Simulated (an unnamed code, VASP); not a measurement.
# Ag7B in VASP and in the unnamed code

```
Ag B
1.0
    -3.22993    3.22993    3.22993
     3.22993   -3.22993    3.22993
     3.22993    3.22993   -3.22993
Ag B
7 1
Direct
  0.00000 0.50000 0.50000
  0.50000 0.50000 0.00000
  0.50000 0.00000 0.50000
  0.00000 0.00000 0.50000
  0.00000 0.50000 0.00000
  0.50000 0.00000 0.00000
  0.50000 0.50000 0.50000
  0.00000 0.00000 0.00000
```

Change from the starting cell: species swapped into the Fe7Co type (Im-3m, No. 229).

Alike in both runs: functional PBE; k mesh 8 × 8 × 8; occupations gaussian, width 0.1 eV; no spin polarisation.

The unnamed code relaxed the structure, and its values are those at the end. VASP's run is a single point on that final structure, the one shown.

|  | VASP | unnamed code |
| --- | --- | --- |
| version | VASP 6.6.1 | unnamed code |
| potentials or method | VASP PAW PBE potentials, release 64 (Ag, B) | scalar-relativistic, plane waves, PAW |
| plane-wave cutoff (eV) | 520 | 420 |
| valence electrons in the cell | 80 | 136 |

The unnamed code gave:

```
gap on the k mesh at the Fermi level (eV) : none
pressure (GPa)                            : 0.0
```

Task: What did VASP give for the same quantities?

Result: gap on the k mesh at the Fermi level (eV): none; pressure (GPa): -0.2.

A gap of «none» marks a metal or a gap that the smearing closes. VASP's potentials hold 80 valence electrons a cell and the unnamed code's 136, so a difference there can come from the potentials and not from the codes.

Cost of the runs:

|  | VASP | unnamed code |
| --- | --- | --- |
| wall time | not given | 28 s |
| run on | 1 core | 1 thread |
| processor | Intel Xeon Platinum 8559C (Emerald Rapids) | Intel Xeon Platinum 8488C (Sapphire Rapids) |
| launch command | `mpirun -np 1 vasp_std > vasp.out` | `dft run input.yaml --threads 1 --pin off --max-ram 2560MiB --backend cpu --events-out ev --progress --plain --runs-dir out` |

Each time is that of a single run on a shared host, so it is rough. The unnamed code's time covers its whole relaxation, of 4 steps. The unnamed code was a development build.
